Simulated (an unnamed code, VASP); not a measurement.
Two plane-wave programs on In

```
In
1.0
     0.00000    3.36386    3.36386
     3.36386    0.00000    3.36386
     3.36386    3.36386    0.00000
In
2
Cartesian
  0.8410 0.8410 0.8410
  5.8868 5.8868 5.8868
```

Alike in both runs: functional PBE; k mesh 8 × 8 × 8; occupations fermi-dirac, width 0.1 eV; no spin polarisation.

The unnamed code relaxed the structure, and its values are those at the end. VASP's run is a single point on that final structure, the one shown.

```csv
,VASP,unnamed code
version,VASP 6.6.1,unnamed code
potentials or method,"VASP PAW PBE potentials, release 64 (In_d)","plane waves (420 eV) with PAW, scalar-relativistic"
plane-wave cutoff (eV),520,420
valence electrons in the cell,26,26
```

|  | VASP | unnamed code | unnamed code less VASP |
| --- | --- | --- | --- |
| pressure (GPa) | 0.0 | 0.0 | +0.02 |
